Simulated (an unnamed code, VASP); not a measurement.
## HfB: VASP beside the unnamed code

```
Hf B
1.0
     0.00000    2.41236    2.41236
     2.41236    0.00000    2.41236
     2.41236    2.41236    0.00000
Hf B
1 1
Cartesian
  2.4124 2.4124 2.4124
  0.0000 0.0000 0.0000
```

Alike in both runs: task single point; functional revPBE; k mesh 8 × 8 × 8; occupations gaussian, width 0.05 eV; no spin polarisation.

|  | VASP | unnamed code |
| --- | --- | --- |
| version | VASP 6.6.1 | unnamed code |
| potentials or method | VASP PAW PBE potentials, release 64 (Hf_pv, B) | scalar-relativistic, plane waves, PAW |
| plane-wave cutoff (eV) | 500 | 420 |
| valence electrons in the cell | 13 | 29 |

The unnamed code gave:

```
gap on the k mesh at the Fermi level (eV) : none
pressure (GPa)                            : 3.4
```

Question: What did VASP give for the same quantities?

Answer: gap on the k mesh at the Fermi level (eV): none; pressure (GPa): 3.5.

VASP's potentials were made for PBE, not for revPBE. A gap of «none» marks a metal or a gap that the smearing closes. VASP's potentials hold 13 valence electrons a cell and the unnamed code's 29, so a difference there can come from the potentials and not from the codes.

Neither program's run includes spin-orbit coupling.

Run times:

- unnamed code: 0.43 s of wall time on 4 threads of an Arm Neoverse V2, started by `dft run input.yaml --threads 4 --pin off --max-ram 8192MiB --backend cpu --events-out ev --progress --plain --runs-dir out`.

Each run was timed once on a shared host, so it is rough. A time includes anything else that the run computed. The unnamed code was a development build.
